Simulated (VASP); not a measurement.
# Ti2NbC3 (P6/mmm) in VASP: relaxation of cell and atoms with PBE

Aim: the relaxation of cell and atoms of Ti2NbC3 with PBE.

Program: VASP 6.6.1. These are calculated values, not measurements. Logs are shortened: lines on timing, memory, paths and dates and some standing lists are left out, and cuts for length are marked.

**1. The cell of the first run**

The structure is hexagonal, space group P6/mmm (No. 191). The conventional cell has a = 5.245 Å, b = 5.245 Å, c = 2.914 Å, α = 90.00°, β = 90.00°, γ = 120.00°. Within 2.8 Å of Ti (site symmetry -6m2) lie 6 C at 2.10 Å. Nb (site symmetry 6/mmm) has 2 Nb at 2.91 Å and 12 C at 3.00 Å and 6 Ti at 3.03 Å within 3.8 Å. Within 2.8 Å of C (site symmetry mmm) lie 4 Ti at 2.10 Å and 4 C at 2.62 Å.

The cell was generated, and may not be a known phase.

**2. Relaxation of cell and atoms, PBE**

Contents of INCAR:

```
PREC = Accurate
ENCUT = 600
EDIFF = 1E-6
ISMEAR = 0
SIGMA = 0.1
LREAL = False
LASPH = True
NELM = 60
ALGO = Normal
ISIF = 3
LWAVE = False
LCHARG = False
GGA = PE
IBRION = 2
NSW = 100
EDIFFG = -0.01
```

Contents of KPOINTS:

```
regular mesh
0
Gamma
  12 12 12
```

Contents of POSCAR:

```
Ti2NbC3
1.0
    5.2453470140      0.0000000000      0.0000000000
   -2.6226735070      4.5426037658      0.0000000000
    0.0000000000      0.0000000000      2.9136791317
Ti Nb C
2 1 3
Direct
    0.6666666667      0.3333333333      0.0000000000
    0.3333333333      0.6666666667      0.0000000000
    0.0000000000      0.0000000000      0.0000000000
    0.5000000000      0.0000000000      0.5000000000
    0.5000000000      0.5000000000      0.5000000000
    0.0000000000      0.5000000000      0.5000000000
```

Potentials or basis: VASP PAW PBE potentials, release 64 (Ti_sv, Nb_sv, C).

Run with:

```console
$ cat potpaw_PBE.64/Ti_sv/POTCAR potpaw_PBE.64/Nb_sv/POTCAR potpaw_PBE.64/C/POTCAR > POTCAR
$ mpirun -np 1 vasp_std > vasp.out
```

OUTCAR:

```text
PREC = Accurate
   ENCUT = 600
   EDIFF = 1E-6
   ISMEAR = 0
   LREAL = False
   LASPH = True
   NELM = 60
   ISIF = 3
   GGA = PE
   IBRION = 2
   NSW = 100
   EDIFFG = -0.01

 ion  position               nearest neighbor table
   1  0.667  0.333  0.000-   6 2.10   6 2.10   4 2.10   4 2.10   5 2.10   5 2.10
   2  0.333  0.667  0.000-   6 2.10   6 2.10   4 2.10   4 2.10   5 2.10   5 2.10
   3  0.000  0.000  0.000-
   4  0.500  0.000  0.500-   1 2.10   2 2.10   1 2.10   2 2.10
   5  0.500  0.500  0.500-   1 2.10   2 2.10   1 2.10   2 2.10
   6  0.000  0.500  0.500-   1 2.10   2 2.10   1 2.10   2 2.10

  LATTYP: Found a hexagonal cell.
 ALAT       =     5.2453470140
 C/A-ratio  =     0.5554788127

  Lattice vectors:

 A1 = (   5.2453470140,   0.0000000000,   0.0000000000)
 A2 = (  -2.6226735070,   4.5426037658,   0.0000000000)
 A3 = (   0.0000000000,   0.0000000000,   2.9136791317)

Analysis of symmetry for initial positions (statically):
=====================================================================
 Subroutine PRICEL returns:
 Original cell was already a primitive cell.

 Routine SETGRP: Setting up the symmetry group for a
 hexagonal supercell.

 Subroutine GETGRP returns: Found 24 space group operations
 (whereof 24 operations were pure point group operations)
 out of a pool of 24 trial point group operations.

The static configuration has the point symmetry D_6h.

Analysis of symmetry for dynamics (positions and initial velocities):
=====================================================================
 Subroutine PRICEL returns:
 Original cell was already a primitive cell.

 Routine SETGRP: Setting up the symmetry group for a
 hexagonal supercell.

 Subroutine GETGRP returns: Found 24 space group operations
 (whereof 24 operations were pure point group operations)
 out of a pool of 24 trial point group operations.

The dynamic configuration has the point symmetry D_6h.

 Subroutine INISYM returns: Found 24 space group operations
 (whereof 24 operations are pure point group operations),
 and found     1 'primitive' translations

----------------------------------------------------------------------------------------

                                     Primitive cell

  volume of cell :      69.4258

  direct lattice vectors                    reciprocal lattice vectors
     5.245347014  0.000000000  0.000000000     0.190645156  0.110069032  0.000000000
    -2.622673507  4.542603766  0.000000000     0.000000000  0.220138064  0.000000000
     0.000000000  0.000000000  2.913679132     0.000000000  0.000000000  0.343208691

  length of vectors
     5.245347014  5.245347014  2.913679132     0.220138064  0.220138064  0.343208691

  position of ions in fractional coordinates (direct lattice)
     0.666666667  0.333333333  0.000000000
     0.333333333  0.666666667  0.000000000
     0.000000000  0.000000000  0.000000000
     0.500000000  0.000000000  0.500000000
     0.500000000  0.500000000  0.500000000
     1.000000000  0.500000000  0.500000000

  ion indices of the primitive-cell ions
   primitive index   ion index
                 1           1
                 2           2
                 3           3
                 4           4
                 5           5
                 6           6

----------------------------------------------------------------------------------------

 KPOINTS: regular mesh

Automatic generation of k-mesh.
 Grid dimensions read from file:
 generate k-points for:   12   12   12

 Generating k-lattice:

  Cartesian coordinates                     Fractional coordinates (reciprocal lattice)
     0.015887096  0.009172419  0.000000000     0.083333333  0.000000000  0.000000000
     0.000000000  0.018344839  0.000000000     0.000000000  0.083333333  0.000000000
     0.000000000  0.000000000  0.028600724     0.000000000  0.000000000  0.083333333

  Length of vectors
     0.018344839  0.018344839  0.028600724

  Shift w.r.t. Gamma in fractional coordinates (k-lattice)
     0.000000000  0.000000000  0.000000000

 Subroutine IBZKPT returns following result:
 ===========================================

 Found    133 irreducible k-points:

 Following reciprocal coordinates:
            Coordinates               Weight
  0.000000  0.000000  0.000000      1.000000
  0.083333  0.000000  0.000000      6.000000
  0.166667  0.000000  0.000000      6.000000
  0.250000  0.000000  0.000000      6.000000
  0.333333  0.000000  0.000000      6.000000
  0.416667  0.000000  0.000000      6.000000
[... 16 lines left out ...]
  0.250000  0.000000  0.083333     12.000000
  0.333333  0.000000  0.083333     12.000000
 [... further k-points ...]
   k-points           NKPTS =    133   k-points in BZ     NKDIM =    133   number of bands    NBANDS=     29
   number of dos      NEDOS =    301   number of ions     NIONS =      6
   total plane-waves  NPLWV =  42336
   dimension x,y,z NGX =    42 NGY =   42 NGZ =   24
   dimension x,y,z NGXF=    84 NGYF=   84 NGZF=   48
   ions per type =               2   1   3
   NGX,Y,Z   is equivalent  to a cutoff of  13.31, 13.31, 13.69 a.u.
   NGXF,Y,Z  is equivalent  to a cutoff of  26.62, 26.62, 27.39 a.u.
 SYSTEM =  unknown system
   PREC   = accura    normal or accurate (medium, high low for compatibility)
   ISTART =      0    job   : 0-new  1-cont  2-samecut
   ICHARG =      2    charge: 1-file 2-atom 10-const
   ISPIN  =      1    spin polarized calculation?
   LNONCOLLINEAR =      F non collinear calculations
   LSORBIT =      F    spin-orbit coupling
   LASPH  =      T    aspherical Exc in radial PAW
   ENCUT  =  600.0 eV  44.10 Ry    6.64 a.u.  10.48 10.48  5.82*2*pi/ulx,y,z
   NELM   =     60;   NELMIN=  2; NELMDL= -5     # of ELM steps
   EDIFF  = 0.1E-05   stopping-criterion for ELM
   LREAL  =      F    real-space projection
   EDIFFG = -.1E-01   stopping-criterion for IOM
   NSW    =    100    number of steps for IOM
   IBRION =      2    ionic relax: 0-MD 1-quasi-New 2-CG
   NFREE  =      1    steps in history (QN), initial steepest desc. (CG)
   ISIF   =      3    stress and relaxation
   ISYM   =      2    0-nonsym 1-usesym 2-fastsym
   POTIM  = 0.5000    time-step for ionic-motion
   TEBEG  =    0.0;   TEEND  =   0.0 temperature during run
   PSTRESS=    0.0 pullay stress
   NELECT =      49.0000    total number of electrons
   NUPDOWN=      -1.0000    fix difference up-down
   EMIN   =  10.00;   EMAX   =-10.00  energy-range for DOS
   EFERMI =   0.00;   METHOD = LEGACY
   ISMEAR =     0;   SIGMA  =   0.10  broadening in eV -4-tet -1-fermi 0-gaus
   EFERMI_NEDOS =   21; number of points for ismear=-14 and -15
   IALGO  =     38    algorithm
   IMIX   =      4    mixing-type and parameters
     AMIX     =   0.40;   BMIX     =  1.00
     AMIX_MAG =   1.60;   BMIX_MAG =  1.00
  volume/ion in A,a.u.               =      11.57        78.08
  Fermi-wavevector in a.u.,A,eV,Ry     =   1.457583  2.754432 28.906228  2.124548
  Thomas-Fermi vector in A             =   2.574367
   LORBIT       =      0    0 simple, 1 ext, 2 COOP (PROOUT), +10 PAW based schemes
   GGA     = PE    functional components
   LHFCALC =     F    Hartree Fock is set to
   AEXX    =    0.0000 exact exchange contribution
   IVDW    =     0    specifies the selected vdW correction
   LEPSILON=     F    determine dielectric tensor
   LRPA    =     F    only Hartree local field effects (RPA)
 conjugate gradient relaxation of ions
 non-spin polarized calculation
 Gauss-broadening in eV      SIGMA  =   0.10
  energy-cutoff  :      600.00
  volume of cell :       69.43
 maximum number of plane-waves:      2376
 NGX is ok and might be reduce to    42

--------------------------------------- Ionic step        1  -------------------------------------------

 number of electron      49.0000005 magnetization

 Free energy of the ion-electron system (eV)
  ---------------------------------------------------
  ext. energy  EPLUGINS =         0.00000000
  ---------------------------------------------------
  free energy    TOTEN  =       -50.74894191 eV

  energy without entropy =      -50.72731883  energy(sigma->0) =      -50.73813037

------------------------ aborting loop because EDIFF is reached ----------------------------------------

  FORCE on cell =-STRESS in cart. coord.  units (eV):
  Direction    XX          YY          ZZ          XY          YZ          ZX
  --------------------------------------------------------------------------------------
  -------------------------------------------------------------------------------------
  Total       -0.4041592     -0.4041592      0.7846006      0.0000000      0.0000000      0.0000000
  in kB       -9.3270061     -9.3270061     18.1066624      0.0000000      0.0000000      0.0000000
  external PRESSURE =      -0.1824499 kB  Pullay stress =       0.0000000 kB
[... 145 lines left out ...]
  energy  without entropy=      -50.7309546033  energy(sigma->0) =      -50.74196776

--------------------------------------- Ionic step        5  -------------------------------------------

 number of electron      49.0000003 magnetization

 Free energy of the ion-electron system (eV)
  ---------------------------------------------------
  ext. energy  EPLUGINS =         0.00000000
  ---------------------------------------------------
  free energy    TOTEN  =       -50.75331288 eV

  energy without entropy =      -50.73121179  energy(sigma->0) =      -50.74226233

 E-fermi :   9.1609     XC(G=0): -12.3162

 val. band max:        9.1565372017   @ k =   0.2500   0.0833   0.1667
 cond. band min:       9.1690391622   @ k =   0.1667   0.0833   0.1667
 fundamental gap:      0.0125019605
 Fermi energy:         9.1608608261

 k-point     1 :       0.0000    0.0000    0.0000
  band No.  band energies     occupation
      1     -46.7337      2.00000
      2     -46.6807      2.00000
      3     -46.3811      2.00000
      4     -23.2347      2.00000
      5     -23.2347      2.00000
      6     -23.0640      2.00000
[... 757 lines left out ...]
     28      11.1588      0.00000
     29      11.5424      0.00000

 [... further k-points ...]

------------------------ aborting loop because EDIFF is reached ----------------------------------------

  FORCE on cell =-STRESS in cart. coord.  units (eV):
  Direction    XX          YY          ZZ          XY          YZ          ZX
  --------------------------------------------------------------------------------------
  -------------------------------------------------------------------------------------
  Total       -0.0002414     -0.0002414      0.0065169      0.0000000     -0.0000000      0.0000000
  in kB       -0.0055888     -0.0055888      0.1508838      0.0000000     -0.0000000      0.0000000
  external PRESSURE =       0.0465687 kB  Pullay stress =       0.0000000 kB
[... 21 lines left out ...]
  FREE ENERGIE OF THE ION-ELECTRON SYSTEM (eV)
  ---------------------------------------------------
  free  energy   TOTEN  =       -50.7533128763 eV

  energy  without entropy=      -50.7312117899  energy(sigma->0) =      -50.74226233

 reached required accuracy - stopping structural energy minimisation
```

It took 31 min on 1 thread of Intel Xeon Platinum 8259CL at 2.50GHz (Skylake/Cascade Lake), shared host; peak memory 0.45 GiB.

Results:

* Free energy: -50.7533 eV
* Relaxed volume: 11.53 Å³/atom
* Relaxed cell: a = 5.221 Å, b = 5.221 Å, c = 2.932 Å, α = 90.00°, β = 90.00°, γ = 120.00°
* Space group after relaxing (to 0.1 Å): P6/mmm (No. 191)
* Energy gained by relaxing: 0.7 meV/atom
* Ionic steps: 5
* Pressure after relaxing: 0.0 GPa
* Band gap on the k mesh: zero (an odd number of electrons rules out a gap without spin polarisation)

The path:
| step | energy change (eV) | largest force (eV/Å) | pressure (GPa) | volume (Å³) |
| --- | --- | --- | --- | --- |
| 1 | 0.0000 | 0.0000 | -0.02 | 69.43 |
| 2 | -0.0040 | 0.0000 | -0.53 | 69.41 |
| 3 | -0.0040 | 0.0000 | -0.56 | 69.41 |
| 4 | -0.0040 | 0.0000 | 0.54 | 69.00 |
| 5 | -0.0044 | 0.0000 | 0.00 | 69.20 |

Final structure:
```xyz
6
Lattice="5.2206 0.0000 0.0000 -2.6103 4.5212 0.0000 0.0000 0.0000 2.9318" Properties=species:S:1:pos:R:3 pbc="T T T"
Ti    2.6103    1.5071    0.0000
Ti    0.0000    3.0141    0.0000
Nb    0.0000    0.0000    0.0000
C     2.6103    0.0000    1.4659
C     1.3052    2.2606    1.4659
C    -1.3052    2.2606    1.4659
```

Caveat: an odd number of electrons without spin polarisation forces a metal; a magnetic or distorted state may lie lower.
